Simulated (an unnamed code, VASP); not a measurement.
## Two plane-wave programs on ReCl

```xyz
4
Lattice="3.8022 0.0000 0.0000 0.0000 3.8022 0.0000 0.0000 0.0000 4.4434" Properties=species:S:1:pos:R:3 pbc="T T T"
Re    0.0000    1.9011    1.6797
Re    1.9011    0.0000    2.7637
Cl    0.0000    0.0000    0.0000
Cl    1.9011    1.9011    0.0000
```

Alike in both runs: functional PBE; k mesh 4 × 4 × 4; occupations gaussian, width 0.1 eV; no spin polarisation.

The unnamed code relaxed the structure, and its values are those at the end. VASP's run is a single point on that final structure, the one shown.

|  | VASP | unnamed code |
| --- | --- | --- |
| version | VASP 6.6.1 | unnamed code |
| potentials or method | VASP PAW PBE potentials, release 64 (Re, Cl) | scalar-relativistic, plane waves, PAW |
| plane-wave cutoff (eV) | 520 | 420 |
| valence electrons in the cell | 28 | 44 |

The unnamed code gave:

* gap on the k mesh at the Fermi level (eV): none
* pressure (GPa): -0.1
* rms of the force components (eV/Å): 0.011

Task: Estimate VASP's values.

Result: gap on the k mesh at the Fermi level (eV): none; pressure (GPa): 0.0; rms of the force components (eV/Å): 0.036.

A gap of «none» marks a metal or a gap that the smearing closes. The functional is the same, so the differences come from potentials, cutoffs and numerics. VASP's potentials hold 28 valence electrons a cell and the unnamed code's 44, so a difference there can come from the potentials and not from the codes.

The k mesh is coarse, so the values compare programs but aren't converged. Neither program's run includes spin-orbit coupling.

Cost of the runs:

|  | unnamed code | VASP |
| --- | --- | --- |
| wall time | 24 s | not given |
| run on | 1 thread | 1 core |
| processor | Arm Neoverse V1 | Intel Xeon 6975P-C (Granite Rapids) |
| launch command | `dft run input.yaml --threads 1 --pin off --max-ram 2560MiB --backend cpu --events-out ev --progress --plain --runs-dir out` | `mpirun -np 1 vasp_std > vasp.out` |

Each time is that of a single run on a shared host, so it is rough. The unnamed code's time covers its whole relaxation, of 9 steps. The unnamed code was a development build. These times show the scale of the cost.
